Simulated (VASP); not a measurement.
# Co (P-3m1) in VASP: further runs

Co is run at these levels: PBE; tasks: single point.

All numbers are computed with VASP 6.6.1; they aren't measurements. Logs are shortened: lines on timing, memory, paths and dates and some standing lists are left out, and cuts for length are marked.

## (1) The cell of the first run

The structure is trigonal, space group P-3m1 (No. 164). The conventional cell has a = 2.209 Å, b = 2.209 Å, c = 3.608 Å, α = 90.00°, β = 90.00°, γ = 120.00°. Co (site symmetry 3m) has 12 Co at 2.15 to 2.27 Å within 2.8 Å.

## (2) Single point, PBE (volume scaled by 0.7)

The input, INCAR:

```
PREC = Accurate ; ENCUT = 520
EDIFF = 1E-6 ; ISMEAR = -1
SIGMA = 0.08 ; LREAL = F
LASPH = T ; NELM = 60
ALGO = Normal ; ISIF = 2
LWAVE = F ; LCHARG = F
GGA = PE ; NBANDS = 16
```

The input, KPOINTS:

```
Automatic mesh
0
Gamma
  15 15 8
```

The input, POSCAR:

```
Co
1.0
    2.2085412252      0.0000000000      0.0000000000
   -1.1042706126      1.9126528064      0.0000000000
    0.0000000000      0.0000000000      3.6078110103
Co
2
Direct
    0.6666666667      0.3333333333      0.2598610000
    0.3333333333      0.6666666667      0.7401390000
```

Potentials or basis: VASP PAW PBE potentials, release 64 (Co).

On the command line:

```bash
cat potpaw_PBE.64/Co/POTCAR > POTCAR
mpirun -np 1 vasp_std > vasp.out
```

OUTCAR:

```text
PREC = Accurate
   ENCUT = 520
   EDIFF = 1E-6
   ISMEAR = -1
   LREAL = F
   LASPH = T
   NELM = 60
   ISIF = 2
   GGA = PE

 ion  position               nearest neighbor table
   1  0.667  0.333  0.260-   2 2.15   2 2.15   2 2.15   2 2.27   2 2.27   2 2.27   2 3.08   2 3.08
                             2 3.08
   2  0.333  0.667  0.740-   1 2.15   1 2.15   1 2.15   1 2.27   1 2.27   1 2.27   1 3.08   1 3.08
                             1 3.08

  LATTYP: Found a hexagonal cell.
 ALAT       =     2.2085412252
 C/A-ratio  =     1.6335719565

  Lattice vectors:

 A1 = (   2.2085412252,   0.0000000000,   0.0000000000)
 A2 = (  -1.1042706126,   1.9126528064,   0.0000000000)
 A3 = (   0.0000000000,   0.0000000000,   3.6078110103)

Analysis of symmetry for initial positions (statically):
=====================================================================
 Subroutine PRICEL returns:
 Original cell was already a primitive cell.

 Routine SETGRP: Setting up the symmetry group for a
 hexagonal supercell.

 Subroutine GETGRP returns: Found 12 space group operations
 (whereof 12 operations were pure point group operations)
 out of a pool of 24 trial point group operations.

The static configuration has the point symmetry D_3d.

Analysis of symmetry for dynamics (positions and initial velocities):
=====================================================================
 Subroutine PRICEL returns:
 Original cell was already a primitive cell.

 Routine SETGRP: Setting up the symmetry group for a
 hexagonal supercell.

 Subroutine GETGRP returns: Found 12 space group operations
 (whereof 12 operations were pure point group operations)
 out of a pool of 24 trial point group operations.

The dynamic configuration has the point symmetry D_3d.

 Subroutine INISYM returns: Found 12 space group operations
 (whereof 12 operations are pure point group operations),
 and found     1 'primitive' translations

----------------------------------------------------------------------------------------

                                     Primitive cell

  volume of cell :      15.2400

  direct lattice vectors                    reciprocal lattice vectors
     2.208541225  0.000000000  0.000000000     0.452787563  0.261417022  0.000000000
    -1.104270613  1.912652806  0.000000000     0.000000000  0.522834043  0.000000000
     0.000000000  0.000000000  3.607811010     0.000000000  0.000000000  0.277176381

  length of vectors
     2.208541225  2.208541225  3.607811010     0.522834043  0.522834043  0.277176381

  position of ions in fractional coordinates (direct lattice)
     0.666666667  0.333333333  0.259861000
     0.333333333  0.666666667  0.740139000

  ion indices of the primitive-cell ions
   primitive index   ion index
                 1           1
                 2           2

----------------------------------------------------------------------------------------

 KPOINTS: Automatic mesh

Automatic generation of k-mesh.
 Grid dimensions read from file:
 generate k-points for:   15   15    8

 Generating k-lattice:

  Cartesian coordinates                     Fractional coordinates (reciprocal lattice)
     0.030185838  0.017427801  0.000000000     0.066666667  0.000000000  0.000000000
     0.000000000  0.034855603  0.000000000     0.000000000  0.066666667  0.000000000
     0.000000000  0.000000000  0.034647048     0.000000000  0.000000000  0.125000000

  Length of vectors
     0.034855603  0.034855603  0.034647048

  Shift w.r.t. Gamma in fractional coordinates (k-lattice)
     0.000000000  0.000000000  0.000000000

 Subroutine IBZKPT returns following result:
 ===========================================

 Found    192 irreducible k-points:

 Following reciprocal coordinates:
            Coordinates               Weight
  0.000000  0.000000  0.000000      1.000000
  0.066667 -0.000000  0.000000      6.000000
  0.133333 -0.000000  0.000000      6.000000
  0.200000 -0.000000  0.000000      6.000000
  0.266667 -0.000000  0.000000      6.000000
  0.333333  0.000000  0.000000      6.000000
[... 16 lines left out ...]
  0.333333  0.200000  0.000000     12.000000
  0.400000  0.200000  0.000000      6.000000
 [... further k-points ...]
   k-points           NKPTS =    192   k-points in BZ     NKDIM =    192   number of bands    NBANDS=     16
   number of dos      NEDOS =    301   number of ions     NIONS =      2
   total plane-waves  NPLWV =   7168
   dimension x,y,z NGX =    16 NGY =   16 NGZ =   28
   dimension x,y,z NGXF=    32 NGYF=   32 NGZF=   56
   ions per type =               2
   NGX,Y,Z   is equivalent  to a cutoff of  12.04, 12.04, 12.90 a.u.
   NGXF,Y,Z  is equivalent  to a cutoff of  24.09, 24.09, 25.80 a.u.
 SYSTEM =  unknown system
   PREC   = accura    normal or accurate (medium, high low for compatibility)
   ISTART =      0    job   : 0-new  1-cont  2-samecut
   ICHARG =      2    charge: 1-file 2-atom 10-const
   ISPIN  =      1    spin polarized calculation?
   LNONCOLLINEAR =      F non collinear calculations
   LSORBIT =      F    spin-orbit coupling
   LASPH  =      T    aspherical Exc in radial PAW
   ENCUT  =  520.0 eV  38.22 Ry    6.18 a.u.   4.11  4.11  6.71*2*pi/ulx,y,z
   NELM   =     60;   NELMIN=  2; NELMDL= -5     # of ELM steps
   EDIFF  = 0.1E-05   stopping-criterion for ELM
   LREAL  =      F    real-space projection
   EDIFFG = 0.1E-04   stopping-criterion for IOM
   NSW    =      0    number of steps for IOM
   IBRION =     -1    ionic relax: 0-MD 1-quasi-New 2-CG
   NFREE  =      0    steps in history (QN), initial steepest desc. (CG)
   ISIF   =      2    stress and relaxation
   ISYM   =      2    0-nonsym 1-usesym 2-fastsym
   POTIM  = 0.5000    time-step for ionic-motion
   TEBEG  =    0.0;   TEEND  =   0.0 temperature during run
   PSTRESS=    0.0 pullay stress
   NELECT =      18.0000    total number of electrons
   NUPDOWN=      -1.0000    fix difference up-down
   EMIN   =  10.00;   EMAX   =-10.00  energy-range for DOS
   EFERMI =   0.00;   METHOD = LEGACY
   ISMEAR =    -1;   SIGMA  =   0.08  broadening in eV -4-tet -1-fermi 0-gaus
   EFERMI_NEDOS =   21; number of points for ismear=-14 and -15
   IALGO  =     38    algorithm
   IMIX   =      4    mixing-type and parameters
     AMIX     =   0.40;   BMIX     =  1.00
     AMIX_MAG =   1.60;   BMIX_MAG =  1.00
  volume/ion in A,a.u.               =       7.62        51.42
  Fermi-wavevector in a.u.,A,eV,Ry     =   1.730496  3.270163 40.744215  2.994615
  Thomas-Fermi vector in A             =   2.805041
   LORBIT       =      0    0 simple, 1 ext, 2 COOP (PROOUT), +10 PAW based schemes
   GGA     = PE    functional components
   LHFCALC =     F    Hartree Fock is set to
   AEXX    =    0.0000 exact exchange contribution
   IVDW    =     0    specifies the selected vdW correction
   LEPSILON=     F    determine dielectric tensor
   LRPA    =     F    only Hartree local field effects (RPA)
 non-spin polarized calculation
  energy-cutoff  :      520.00
  volume of cell :       15.24
 maximum number of plane-waves:       426
   NGX =  9   NGY =  9   NGZ = 13

 number of electron      17.9999992 magnetization

 Free energy of the ion-electron system (eV)
  ---------------------------------------------------
  ext. energy  EPLUGINS =         0.00000000
  ---------------------------------------------------
  free energy    TOTEN  =       -11.66486884 eV

  energy without entropy =      -11.59146805  energy(sigma->0) =      -11.62816844

 E-fermi :  16.5866     XC(G=0): -15.6390

 val. band max:       16.5834001613   @ k =   0.2667  -0.0000   0.3750
 cond. band min:      16.5909538820   @ k =   0.3333   0.0667   0.3750
 fundamental gap:      0.0075537207
 Fermi energy:        16.5866246865

 k-point     1 :       0.0000    0.0000    0.0000
  band No.  band energies     occupation
      1       5.2357      2.00000
      2       9.4024      2.00000
      3      13.4458      2.00000
      4      13.5575      2.00000
      5      13.5575      2.00000
      6      14.0868      2.00000
[... 8 lines left out ...]
     15      45.1860      0.00000
     16      45.5961      0.00000

 k-point     2 :       0.0667   -0.0000    0.0000
  band No.  band energies     occupation
      1       5.4453      2.00000
      2       9.5472      2.00000
      3      13.1818      2.00000
      4      13.6848      2.00000
      5      13.7691      2.00000
      6      14.0120      2.00000
[... 8 lines left out ...]
     15      44.4804      0.00000
     16      45.3493      0.00000

 k-point     3 :       0.1333   -0.0000    0.0000
  band No.  band energies     occupation
      1       6.0530      2.00000
      2       9.9328      2.00000
      3      12.7731      2.00000
      4      13.5738      2.00000
      5      13.8014      2.00000
      6      14.0496      2.00000
[... 8 lines left out ...]
     15      43.0382      0.00000
     16      43.7816      0.00000

 k-point     4 :       0.2000   -0.0000    0.0000
  band No.  band energies     occupation
      1       6.9885      2.00000
      2      10.3794      2.00000
      3      12.2828      2.00000
      4      12.6393      2.00000
      5      13.5670      2.00000
      6      14.1777      2.00000
[... 8 lines left out ...]
     15      41.4429      0.00000
     16      42.2976      0.00000

 k-point     5 :       0.2667   -0.0000    0.0000
  band No.  band energies     occupation
      1       8.1030      2.00000
      2      10.5485      2.00000
      3      11.5506      2.00000
      4      12.3523      2.00000
      5      13.5039      2.00000
      6      13.9004      2.00000
[... 8 lines left out ...]
     15      39.3538      0.00000
     16      40.0930      0.00000

 k-point     6 :       0.3333    0.0000    0.0000
  band No.  band energies     occupation
      1       9.1110      2.00000
      2      10.3620      2.00000
      3      10.8917      2.00000
      4      12.5161      2.00000
      5      13.6422      2.00000
      6      13.7147      2.00000
[... 8 lines left out ...]
     15      37.5113      0.00000
     16      37.6011      0.00000

 k-point     7 :       0.4000    0.0000    0.0000
  band No.  band energies     occupation
      1       9.6429      2.00000
      2      10.1640      2.00000
      3      10.4391      2.00000
      4      12.9570      2.00000
      5      13.4503      2.00000
      6      13.7388      2.00000
[... 8 lines left out ...]
     15      35.1648      0.00000
     16      36.3055      0.00000

 k-point     8 :       0.4667   -0.0000    0.0000
  band No.  band energies     occupation
      1       9.6952      2.00000
      2      10.1497      2.00000
      3      10.2084      2.00000
      4      13.3488      2.00000
      5      13.3867      2.00000
      6      13.6362      2.00000
[... 8 lines left out ...]
     15      33.2361      0.00000
     16      35.6066      0.00000

 k-point     9 :       0.0667    0.0667    0.0000
  band No.  band energies     occupation
      1       5.8544      2.00000
      2       9.8153      2.00000
      3      12.8825      2.00000
      4      13.8589      2.00000
      5      13.9042      2.00000
      6      13.9558      2.00000
[... 8 lines left out ...]
     15      42.3396      0.00000
     16      45.4454      0.00000
[... 172 lines left out ...]
 k-point    19 :       0.3333    0.1333    0.0000
  band No.  band energies     occupation
      1      10.1440      2.00000
      2      10.4551      2.00000
      3      10.5623      2.00000
      4      12.3880      2.00000
      5      13.1420      2.00000
      6      13.7786      2.00000
[... 8 lines left out ...]
     15      32.7206      0.00000
     16      35.5098      0.00000

 k-point    20 :       0.4000    0.1333    0.0000
  band No.  band energies     occupation
      1      10.1010      2.00000
      2      10.3333      2.00000
      3      10.5459      2.00000
      4      12.7988      2.00000
      5      13.1660      2.00000
      6      13.5572      2.00000
[... 8 lines left out ...]
     15      31.9828      0.00000
     16      33.5742      0.00000

 k-point    21 :       0.2000    0.2000    0.0000
  band No.  band energies     occupation
      1       9.6661      2.00000
      2      10.9270      2.00000
      3      11.2040      2.00000
      4      11.4369      2.00000
      5      13.0992      2.00000
      6      13.8054      2.00000
[... 8 lines left out ...]
     15      32.5434      0.00000
     16      38.5702      0.00000

 k-point    22 :       0.2667    0.2000    0.0000
  band No.  band energies     occupation
      1      10.4764      2.00000
      2      10.6243      2.00000
      3      10.9793      2.00000
      4      11.6382      2.00000
      5      12.9743      2.00000
      6      13.8645      2.00000
[... 8 lines left out ...]
     15      31.4487      0.00000
     16      36.8790      0.00000

 k-point    23 :       0.3333    0.2000    0.0000
  band No.  band energies     occupation
      1      10.3638      2.00000
      2      10.7262      2.00000
      3      10.8648      2.00000
      4      12.1262      2.00000
      5      12.9835      2.00000
      6      13.5580      2.00000
[... 8 lines left out ...]
     15      31.4464      0.00000
     16      34.8965      0.00000

 k-point    24 :       0.4000    0.2000    0.0000
  band No.  band energies     occupation
      1      10.2929      2.00000
      2      10.6420      2.00000
      3      10.9191      2.00000
      4      12.3610      2.00000
      5      13.0411      2.00000
      6      13.3951      2.00000
[... 8 lines left out ...]
     15      32.0368      0.00000
     16      33.4698      0.00000

 [... further k-points ...]
[... 5 lines left out ...]
  --------------------------------------------------------------------------------------
  -------------------------------------------------------------------------------------
  Total       15.1546356     15.1546356     14.5139491      0.0000000     -0.0000000      0.0000000
  in kB     1593.2012842   1593.2012843   1525.8461475      0.0000000     -0.0000000      0.0000000
  external PRESSURE =    1570.7495720 kB  Pullay stress =       0.0000000 kB

 VOLUME and BASIS-vectors are now :
 -----------------------------------------------------------------------------
  energy-cutoff  :      520.00
  volume of cell :       15.24
      direct lattice vectors                 reciprocal lattice vectors
     2.208541225  0.000000000  0.000000000     0.452787563  0.261417022  0.000000000
    -1.104270613  1.912652806  0.000000000     0.000000000  0.522834043  0.000000000
     0.000000000  0.000000000  3.607811010     0.000000000  0.000000000  0.277176381

 POSITION                                       TOTAL-FORCE (eV/Angst)
 -----------------------------------------------------------------------------------
      1.10427      0.63755      0.93753        -0.000000      0.000000     -2.291005
     -0.00000      1.27510      2.67028         0.000000      0.000000      2.291005
 -----------------------------------------------------------------------------------
    total drift:                               -0.000000      0.000000      0.000000

  FREE ENERGIE OF THE ION-ELECTRON SYSTEM (eV)
  ---------------------------------------------------
  free  energy   TOTEN  =       -11.6648688416 eV

  energy  without entropy=      -11.5914680468  energy(sigma->0) =      -11.62816844
```

It took 16 s on 1 thread of Intel Xeon 6975P-C (Granite Rapids), shared host; peak memory 0.15 GiB.

What came out:

```yaml
Free_energy: -11.6649 eV
Pressure: 157.1 GPa
Largest_force: 2.291 eV/Å
Band_gap_on_the_k_mesh: zero (band 9 reaches 17.13 eV, above the bottom of band 10 at 14.77 eV)
```

Forces in eV/Å, atoms in the order of the input:
```
Co   0.000  0.000 -2.291
Co   0.000  0.000  2.291
```

Stress tensor (GPa, compression positive):
```
159.32   0.00   0.00
  0.00 159.32   0.00
  0.00   0.00 152.58
```

Caveat: the run has no spin polarisation; forces of over 1 eV/Å act on the atoms, so gaps and moduli don't describe the material at rest. Spin polarisation is off, so any magnetic state and its effect on volume and gap are missing.

(Continued in part 2 of 2.)
